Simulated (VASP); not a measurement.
Runs of VASP 6.6.1 on KPt. The structure is that of space group P-6m2 (No. 187), or close to it. The cells are those of the table. 

```csv
cell,gap on the mesh (eV),pressure (GPa)
"a = 3.026, b = 3.026, c = 5.390 Å, angles 90.0, 90.0, 120.0°, 2 atoms",none,(b)
"a = 2.950, b = 2.950, c = 5.255 Å, angles 90.0, 90.0, 120.0°, 2 atoms",none,-3.8
"a = 2.924, b = 2.924, c = 5.208 Å, angles 90.0, 90.0, 120.0°, 2 atoms",none,-2.1
"a = 3.050, b = 3.050, c = 5.433 Å, angles 90.0, 90.0, 120.0°, 2 atoms",none,-8.7
"a = 2.897, b = 2.897, c = 5.161 Å, angles 90.0, 90.0, 120.0°, 2 atoms",none,(a)
"a = 3.074, b = 3.074, c = 5.476 Å, angles 90.0, 90.0, 120.0°, 2 atoms",none,-9.4
```

Alike in all rows: task single point; level LDA; potentials or basis VASP PAW LDA potentials, release 64 (K_sv, Pt); no spin polarisation; k mesh 11 × 11 × 6; cutoff (eV) 500; smearing methfessel-paxton 0.05 eV.

Task: Fill in the values left out.

Result: (a) 0.0; (b) -7.7.

Caveats: spin-orbit coupling is left out, which moves the levels of the heavy elements; the cell stands under tension (at least some runs).

A k mesh can miss the band edges, and the runs leave out spin-orbit coupling on Pt.

A gap of «none» marks levels without a gap at the run's occupations.

Timing: 6 timed runs behind this (LDA single point; inputs of 2 atoms) took 19 to 36 s of wall time each (median 23 s), on one MPI rank of Intel Xeon (Emerald Rapids) or Intel Xeon 8481C. Launch command: `mpirun -np 1 vasp_std > vasp.out`. The hosts were shared, so the times are rough.
